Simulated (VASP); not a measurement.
Al4SbN3:

```
N Sb Al
1.0
     5.07074    0.00000    0.03558
     0.00000    3.16718    0.00000
     0.03919    0.00000    7.62631
N Sb Al
3 1 4
Direct
  0.00283 0.00000 0.23491
  0.98961 0.50000 0.90315
  0.49892 0.50000 0.14835
  0.47047 0.00000 0.61401
  0.35494 0.00000 0.25047
  0.35919 0.50000 0.92329
  0.87580 0.50000 0.15246
  0.94824 0.00000 0.77337
```

Base run:

| Quantity | Value |
| --- | --- |
| Program | VASP 6.6.1 |
| Functional | PBE |
| Potentials or basis | VASP PAW PBE potentials, release 64 (N, Sb, Al) |
| Cutoff | 600 eV |
| k mesh | 6 × 8 × 4 |
| Occupations | fermi-dirac, width 0.02 eV |
| Spin | no spin polarisation |

Its results: band gap on the k mesh zero (bands 16 and 17 overlap by 1.26 eV); pressure 2.8 GPa; largest force 0.225 eV/Å.

Task: The run is repeated on the same cell with these changes: functional from PBE to r2SCAN; cutoff from 600 eV to 660 eV. What comes out?

Result: Band gap on the k mesh zero (bands 16 and 17 overlap by 1.24 eV); pressure -0.1 GPa; largest force 0.062 eV/Å.

Caveats: spin-orbit coupling is left out, which moves the levels of the heavy elements; the PAW data sets were made with another functional, which shifts forces and pressure a little (at least some runs).

Wall time of the runs with 8 atoms in the input: PBE single point, 5.2 min; r2SCAN single point, 23 min. They ran on one MPI rank of virtual AMD Turin. Launch command: `mpirun -np 1 vasp_std > vasp.out`. This isn't a like-for-like benchmark. The hosts were shared with other jobs.
